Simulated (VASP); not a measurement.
A run of VASP 6.6.1:

File POSCAR:

```
Al2O3
1.0
    4.1156040706     -2.3761648979      0.0181179541
    4.1156040706      2.3761648979      0.0181179541
   -2.7627704958      0.0000000000      4.3115785390
Al O
4 6
Direct
    0.1480442343      0.6480441440      0.9441329426
    0.3519558560      0.8519557657      0.5558670574
    0.8519557657      0.3519558560      0.0558670574
    0.6480441440      0.1480442343      0.4441329426
    0.9435992355      0.0564007645      0.2500000000
    0.0564007645      0.9435992355      0.7500000000
    0.4435993881      0.2499999842      0.7500000671
    0.5564006119      0.7500000158      0.2499999329
    0.2499999842      0.4435993881      0.2500000671
    0.7500000158      0.5564006119      0.7499999329
```

Contents of INCAR.step1:

```
ALGO     = Normal         # electronic algorithm
EDIFF    = 1E-5           # SCF threshold, eV
ENCUT    = 660            # plane-wave cutoff, eV
GGA      = PE             # functional
GGA_COMPAT= False        
ISMEAR   = -1             # smearing method
LASPH    = True           # aspherical terms in the spheres
LCHARG   = False          # write CHGCAR
LREAL    = False          # projectors in reciprocal space
LWAVE    = True           # write WAVECAR
NBANDS   = 35             # bands
NELM     = 120            # most SCF steps
PREC     = Accurate       # precision mode
SIGMA    = 0.03           # smearing width, eV
```

The input INCAR.step2:

```
ALGO     = Normal         # electronic algorithm
BPARAM   = 11.95        
CPARAM   = 0.0093       
EDIFF    = 1E-6           # SCF threshold, eV
ENCUT    = 660            # plane-wave cutoff, eV
GGA_COMPAT= False        
ISIF     = 2              # what is computed and relaxed
ISMEAR   = -1             # smearing method
ISTART   = 1            
IVDW_NL  = 2            
LASPH    = True           # aspherical terms in the spheres
LCHARG   = False          # write CHGCAR
LMIXTAU  = True         
LREAL    = False          # projectors in reciprocal space
LUSE_VDW = True         
LWAVE    = False          # write WAVECAR
METAGGA  = R2SCAN         # meta-GGA
NBANDS   = 35             # bands
NELM     = 120            # most SCF steps
PREC     = Accurate       # precision mode
SIGMA    = 0.03           # smearing width, eV
```

The input KPOINTS:

```
k-points
0
Gamma
  8 8 8
```

Potentials or basis: VASP PAW PBE potentials, release 64 (Al, O).

Command:

```bash
$ cat potpaw_PBE.64/Al/POTCAR potpaw_PBE.64/O/POTCAR > POTCAR
$ cp INCAR.step1 INCAR
$ mpirun -np 1 vasp_std > vasp.out
$ cp INCAR.step2 INCAR
$ mpirun -np 1 vasp_std > vasp.out
```

Hardware: 1 thread of Oxide Virtual Turin-like Processor, with other jobs on the host.

**Question.** Estimate the wall time of this run.

**Answer.** Wall time 30 min on 1 thread of Oxide Virtual Turin-like Processor, with other jobs on the host, peak memory 0.65 GiB. Counts: k points 65.
